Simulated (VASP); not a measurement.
# CsSnI3 (Amm2) in VASP: single point with PBEsol

Aim: the single point of CsSnI3 with PBEsol.

Program: VASP 6.6.1. These are calculated values, not measurements. Logs are shortened: lines on timing, memory, paths and dates and some standing lists are left out, and cuts for length are marked.

## Step 1: The cell of the first run

The structure is orthorhombic, space group Amm2 (No. 38). Conventional cell: a = 6.206 Å, b = 8.776 Å, c = 8.776 Å, α = 90.00°, β = 90.00°, γ = 90.00°. Cs (site symmetry mm2) has 12 I at 4.19 to 4.59 Å and 8 Sn at 5.21 to 5.54 Å within 5.6 Å. Sn (site symmetry mm2) has 6 I at 3.10 Å within 4.1 Å. I (site symmetry m) has 2 Sn at 3.10 Å within 4.1 Å. I (site symmetry mm2) has 2 Sn at 3.10 Å and 1 Cs at 4.19 Å within 4.2 Å.

## Step 2: Single point, PBEsol (+0.000) A along [1 1 0] and z)

File INCAR:

```
PREC     = Accurate       # precision mode
ENCUT    = 520            # plane-wave cutoff, eV
EDIFF    = 1E-7           # SCF threshold, eV
ISMEAR   = 0              # smearing method
SIGMA    = 0.03           # smearing width, eV
LREAL    = F              # projectors in reciprocal space
LASPH    = T              # aspherical terms in the spheres
NELM     = 80             # most SCF steps
ALGO     = Normal         # electronic algorithm
ISIF     = 2              # what is computed and relaxed
LWAVE    = F              # write WAVECAR
LCHARG   = F              # write CHGCAR
GGA      = PS             # functional
NBANDS   = 30             # bands
```

File KPOINTS:

```
Automatic mesh
0
Gamma
  6 6 6
```

File POSCAR:

```
CsSnI3
1.0
    6.2057000000      0.0000000000      0.0000000000
    0.0000000000      6.2057000000      0.0000000000
    0.0000000000      0.0000000000      6.2057000000
Cs Sn I
1 1 3
Direct
   -0.0227889450     -0.0227889450      0.0000000000
    0.5000000000      0.5000000000      0.5000000000
    0.0000000000      0.5000000000      0.5000000000
    0.5000000000      0.0000000000      0.5000000000
    0.5000000000      0.5000000000      0.0000000000
```

Potentials or basis: VASP PAW PBE potentials, release 64 (Cs_sv, Sn_d, I).

The run is started by

```bash
$ cat potpaw_PBE.64/Cs_sv/POTCAR potpaw_PBE.64/Sn_d/POTCAR potpaw_PBE.64/I/POTCAR > POTCAR
$ mpirun -np 1 vasp_std > vasp.out
```

OUTCAR:

```text
PREC = Accurate
   ENCUT = 520
   EDIFF = 1E-7
   ISMEAR = 0
   LREAL = F
   LASPH = T
   NELM = 80
   ISIF = 2
   GGA = PS

 ion  position               nearest neighbor table
   1  0.977  0.977  0.000-
   2  0.500  0.500  0.500-   3 3.10   4 3.10   5 3.10   5 3.10   4 3.10   3 3.10
   3  0.000  0.500  0.500-   2 3.10   2 3.10
   4  0.500  0.000  0.500-   2 3.10   2 3.10
   5  0.500  0.500  0.000-   2 3.10   2 3.10

  LATTYP: Found a simple cubic cell.
 ALAT       =     6.2057000000

  Lattice vectors:

 A1 = (   6.2057000000,   0.0000000000,   0.0000000000)
 A2 = (   0.0000000000,   6.2057000000,   0.0000000000)
 A3 = (   0.0000000000,   0.0000000000,   6.2057000000)

Analysis of symmetry for initial positions (statically):
=====================================================================
 Subroutine PRICEL returns:
 Original cell was already a primitive cell.

 Routine SETGRP: Setting up the symmetry group for a
 simple cubic supercell.

 Subroutine GETGRP returns: Found  4 space group operations
 (whereof  4 operations were pure point group operations)
 out of a pool of 48 trial point group operations.

The static configuration has the point symmetry C_2v.

Analysis of symmetry for dynamics (positions and initial velocities):
=====================================================================
 Subroutine PRICEL returns:
 Original cell was already a primitive cell.

 Routine SETGRP: Setting up the symmetry group for a
 simple cubic supercell.

 Subroutine GETGRP returns: Found  4 space group operations
 (whereof  4 operations were pure point group operations)
 out of a pool of 48 trial point group operations.

The dynamic configuration has the point symmetry C_2v.

 Subroutine INISYM returns: Found  4 space group operations
 (whereof  4 operations are pure point group operations),
 and found     1 'primitive' translations

----------------------------------------------------------------------------------------

                                     Primitive cell

  volume of cell :     238.9859

  direct lattice vectors                    reciprocal lattice vectors
     6.205700000  0.000000000  0.000000000     0.161142176  0.000000000  0.000000000
     0.000000000  6.205700000  0.000000000     0.000000000  0.161142176  0.000000000
     0.000000000  0.000000000  6.205700000     0.000000000  0.000000000  0.161142176

  length of vectors
     6.205700000  6.205700000  6.205700000     0.161142176  0.161142176  0.161142176

  position of ions in fractional coordinates (direct lattice)
     0.977211055  0.977211055  0.000000000
     0.500000000  0.500000000  0.500000000
     0.000000000  0.500000000  0.500000000
     0.500000000  0.000000000  0.500000000
     0.500000000  0.500000000  0.000000000

  ion indices of the primitive-cell ions
   primitive index   ion index
                 1           1
                 2           2
                 3           3
                 4           4
                 5           5

----------------------------------------------------------------------------------------

 KPOINTS: Automatic mesh

Automatic generation of k-mesh.
 Grid dimensions read from file:
 generate k-points for:    6    6    6

 Generating k-lattice:

  Cartesian coordinates                     Fractional coordinates (reciprocal lattice)
     0.026857029  0.000000000  0.000000000     0.166666667  0.000000000  0.000000000
     0.000000000  0.026857029  0.000000000     0.000000000  0.166666667  0.000000000
     0.000000000  0.000000000  0.026857029     0.000000000  0.000000000  0.166666667

  Length of vectors
     0.026857029  0.026857029  0.026857029

  Shift w.r.t. Gamma in fractional coordinates (k-lattice)
     0.000000000  0.000000000  0.000000000

 Subroutine IBZKPT returns following result:
 ===========================================

 Found     52 irreducible k-points:

 Following reciprocal coordinates:
            Coordinates               Weight
  0.000000  0.000000  0.000000      1.000000
  0.166667  0.000000  0.000000      4.000000
  0.000000  0.000000  0.166667      2.000000
  0.333333  0.000000  0.000000      4.000000
  0.000000  0.000000  0.333333      2.000000
  0.500000  0.000000  0.000000      2.000000
[... 16 lines left out ...]
  0.333333  0.000000  0.500000      4.000000
  0.500000  0.500000  0.000000      1.000000
 [... further k-points ...]
   k-points           NKPTS =     52   k-points in BZ     NKDIM =     52   number of bands    NBANDS=     30
   number of dos      NEDOS =    301   number of ions     NIONS =      5
   total plane-waves  NPLWV = 110592
   dimension x,y,z NGX =    48 NGY =   48 NGZ =   48
   dimension x,y,z NGXF=    96 NGYF=   96 NGZF=   96
   ions per type =               1   1   3
   NGX,Y,Z   is equivalent  to a cutoff of  12.86, 12.86, 12.86 a.u.
   NGXF,Y,Z  is equivalent  to a cutoff of  25.72, 25.72, 25.72 a.u.
 SYSTEM =  unknown system
   PREC   = accura    normal or accurate (medium, high low for compatibility)
   ISTART =      0    job   : 0-new  1-cont  2-samecut
   ICHARG =      2    charge: 1-file 2-atom 10-const
   ISPIN  =      1    spin polarized calculation?
   LNONCOLLINEAR =      F non collinear calculations
   LSORBIT =      F    spin-orbit coupling
   LASPH  =      T    aspherical Exc in radial PAW
   ENCUT  =  520.0 eV  38.22 Ry    6.18 a.u.  11.54 11.54 11.54*2*pi/ulx,y,z
   NELM   =     80;   NELMIN=  2; NELMDL= -5     # of ELM steps
   EDIFF  = 0.1E-06   stopping-criterion for ELM
   LREAL  =      F    real-space projection
   EDIFFG = 0.1E-05   stopping-criterion for IOM
   NSW    =      0    number of steps for IOM
   IBRION =     -1    ionic relax: 0-MD 1-quasi-New 2-CG
   NFREE  =      0    steps in history (QN), initial steepest desc. (CG)
   ISIF   =      2    stress and relaxation
   ISYM   =      2    0-nonsym 1-usesym 2-fastsym
   POTIM  = 0.5000    time-step for ionic-motion
   TEBEG  =    0.0;   TEEND  =   0.0 temperature during run
   PSTRESS=    0.0 pullay stress
   NELECT =      44.0000    total number of electrons
   NUPDOWN=      -1.0000    fix difference up-down
   EMIN   =  10.00;   EMAX   =-10.00  energy-range for DOS
   EFERMI =   0.00;   METHOD = LEGACY
   ISMEAR =     0;   SIGMA  =   0.03  broadening in eV -4-tet -1-fermi 0-gaus
   EFERMI_NEDOS =   21; number of points for ismear=-14 and -15
   IALGO  =     38    algorithm
   IMIX   =      4    mixing-type and parameters
     AMIX     =   0.40;   BMIX     =  1.00
     AMIX_MAG =   1.60;   BMIX_MAG =  1.00
  volume/ion in A,a.u.               =      47.80       322.55
  Fermi-wavevector in a.u.,A,eV,Ry     =   0.931326  1.759950 11.801253  0.867368
  Thomas-Fermi vector in A             =   2.057807
   LORBIT       =      0    0 simple, 1 ext, 2 COOP (PROOUT), +10 PAW based schemes
   GGA     = PS    functional components
   LHFCALC =     F    Hartree Fock is set to
   AEXX    =    0.0000 exact exchange contribution
   IVDW    =     0    specifies the selected vdW correction
   LEPSILON=     F    determine dielectric tensor
   LRPA    =     F    only Hartree local field effects (RPA)
 non-spin polarized calculation
 Gauss-broadening in eV      SIGMA  =   0.03
  energy-cutoff  :      520.00
  volume of cell :      238.99
 maximum number of plane-waves:      6488
 NGX is ok and might be reduce to    48

 number of electron      43.9999983 magnetization

 Free energy of the ion-electron system (eV)
  ---------------------------------------------------
  ext. energy  EPLUGINS =         0.00000000
  ---------------------------------------------------
  free energy    TOTEN  =       -15.06627042 eV

  energy without entropy =      -15.06627042  energy(sigma->0) =      -15.06627042

 E-fermi :   2.8970     XC(G=0):  -7.6853

 val. band max:        2.7707925850   @ k =   0.5000   0.5000   0.5000
 cond. band min:       3.0283608046   @ k =   0.5000   0.5000   0.5000
 fundamental gap:      0.2575682195
 Fermi energy:         2.8969897394

 k-point     1 :       0.0000    0.0000    0.0000
  band No.  band energies     occupation
      1     -19.4883      2.00000
      2     -19.2323      2.00000
      3     -19.2321      2.00000
      4     -19.2106      2.00000
      5     -19.2106      2.00000
      6     -19.2104      2.00000
[... 22 lines left out ...]
     29       7.4335      0.00000
     30       7.4355      0.00000

 k-point     2 :       0.1667    0.0000    0.0000
  band No.  band energies     occupation
      1     -19.4882      2.00000
      2     -19.2323      2.00000
      3     -19.2317      2.00000
      4     -19.2107      2.00000
      5     -19.2106      2.00000
      6     -19.2105      2.00000
[... 22 lines left out ...]
     29       6.4585      0.00000
     30       7.3720      0.00000

 k-point     3 :       0.0000    0.0000    0.1667
  band No.  band energies     occupation
      1     -19.4882      2.00000
      2     -19.2321      2.00000
      3     -19.2319      2.00000
      4     -19.2107      2.00000
      5     -19.2106      2.00000
      6     -19.2104      2.00000
[... 22 lines left out ...]
     29       6.4562      0.00000
     30       7.3737      0.00000

 k-point     4 :       0.3333    0.0000    0.0000
  band No.  band energies     occupation
      1     -19.4880      2.00000
      2     -19.2323      2.00000
      3     -19.2309      2.00000
      4     -19.2107      2.00000
      5     -19.2106      2.00000
      6     -19.2105      2.00000
[... 616 lines left out ...]
     29       7.4599      0.00000
     30       7.7662      0.00000

 k-point    23 :       0.3333    0.0000    0.5000
  band No.  band energies     occupation
      1     -19.4876      2.00000
      2     -19.2314      2.00000
      3     -19.2301      2.00000
      4     -19.2109      2.00000
      5     -19.2108      2.00000
      6     -19.2105      2.00000
[... 22 lines left out ...]
     29       7.4674      0.00000
     30       7.7833      0.00000

 k-point    24 :       0.5000    0.5000    0.0000
  band No.  band energies     occupation
      1     -19.4875      2.00000
      2     -19.2315      2.00000
      3     -19.2296      2.00000
      4     -19.2108      2.00000
      5     -19.2107      2.00000
      6     -19.2107      2.00000
[... 22 lines left out ...]
     29       7.8388      0.00000
     30       7.9032      0.00000

 [... further k-points ...]

------------------------ aborting loop because EDIFF is reached ----------------------------------------

  FORCE on cell =-STRESS in cart. coord.  units (eV):
  Direction    XX          YY          ZZ          XY          YZ          ZX
  --------------------------------------------------------------------------------------
  -------------------------------------------------------------------------------------
  Total       -0.7980132     -0.7980132     -0.8095399      0.0269982      0.0000000      0.0000000
  in kB       -5.3499327     -5.3499327     -5.4272085      0.1809980      0.0000000      0.0000000
  external PRESSURE =      -5.3756913 kB  Pullay stress =       0.0000000 kB

 VOLUME and BASIS-vectors are now :
 -----------------------------------------------------------------------------
  energy-cutoff  :      520.00
  volume of cell :      238.99
      direct lattice vectors                 reciprocal lattice vectors
     6.205700000  0.000000000  0.000000000     0.161142176  0.000000000  0.000000000
     0.000000000  6.205700000  0.000000000     0.000000000  0.161142176  0.000000000
     0.000000000  0.000000000  6.205700000     0.000000000  0.000000000  0.161142176

 POSITION                                       TOTAL-FORCE (eV/Angst)
 -----------------------------------------------------------------------------------
      6.06428      6.06428      0.00000        -0.001524     -0.001524      0.000000
      3.10285      3.10285      3.10285        -0.005974     -0.005974      0.000000
      0.00000      3.10285      3.10285        -0.009005      0.009268      0.000000
      3.10285      0.00000      3.10285         0.009268     -0.009005      0.000000
      3.10285      3.10285      0.00000         0.007235      0.007235      0.000000
 -----------------------------------------------------------------------------------
    total drift:                                0.000040      0.000040     -0.000000

  FREE ENERGIE OF THE ION-ELECTRON SYSTEM (eV)
  ---------------------------------------------------
  free  energy   TOTEN  =       -15.0662704165 eV

  energy  without entropy=      -15.0662704165  energy(sigma->0) =      -15.06627042
```

Wall time 9.1 min (1 thread of Intel Xeon 8259CL, shared host); peak memory 0.56 GiB.

Results:

* Free energy: -15.0663 eV
* Pressure: -0.5 GPa
* Largest force: 0.013 eV/Å
* Band gap on the k mesh: 0.26 eV

Forces on the atoms (eV/Å):
```
Cs  -0.002 -0.002  0.000
Sn  -0.006 -0.006  0.000
I   -0.009  0.009  0.000
I    0.009 -0.009  0.000
I    0.007  0.007  0.000
```

Caveat: the cell differs from its parent crystal (+0.000) A along [1 1 0] and z); semilocal functionals underestimate gaps, and a narrow one can read as zero; the PAW data sets were made with another functional, which shifts forces and pressure a little; spin-orbit coupling is left out, which moves the levels of the heavy elements. A k mesh can miss the band edges.
